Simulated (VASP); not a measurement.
Ta: single point with r2SCAN

The system is Ta.

```
Ta
1.0
     0.00000    2.08591    2.08591
     2.08591    0.00000    2.08591
     2.08591    2.08591    0.00000
Ta
1
Direct
  0.00000 0.00000 0.00000
```

This isn't the form of Ta at room conditions, which is bcc.

* Program: VASP 6.6.1
* Task: single point
* Functional: r2SCAN
* Potentials or basis: VASP PAW PBE potentials, release 64 (Ta_pv)
* Cutoff: 550 eV
* k mesh: 8 × 8 × 8
* Occupations: gaussian, width 0.1 eV
* Spin: no spin polarisation
* Dipole correction: no
* Further INCAR settings: ALGO = Normal; EDIFF = 1e-06; NBANDS = 12

| Quantity | Value |
| --- | --- |
| Pressure | 7.6 GPa |
| Band gap on the k mesh | zero (an odd number of electrons rules out a gap without spin polarisation) |

Levels at points of the mesh, in eV from the Fermi level:
| k point | band 1 | band 2 | band 3 | band 4 | band 5 | band 6 | band 7 | band 8 | band 9 | band 10 |
| --- | --- | --- | --- | --- | --- | --- | --- | --- | --- | --- |
| (0.00, 0.00, 0.00) | -34.71 | -34.71 | -34.71 | -8.72 | 0.48 | 0.48 | 0.48 | 3.88 | 3.88 | 11.52 |
| (0.50, 0.00, 0.00) | -35.91 | -34.87 | -34.87 | -4.99 | 0.30 | 0.30 | 0.60 | 6.29 | 6.29 | 11.03 |
| (0.50, 0.50, 0.00) | -35.83 | -35.14 | -35.14 | -4.77 | -3.71 | 3.05 | 6.37 | 6.97 | 6.97 | 11.51 |

Run time: 15 s on 1 thread of Intel Xeon 8481C (shared host), peak memory 0.15 GiB.

Caveat: the cell stands under pressure; the PAW data sets were made with another functional, which shifts forces and pressure a little; spin-orbit coupling is left out, which moves the levels of the heavy elements.
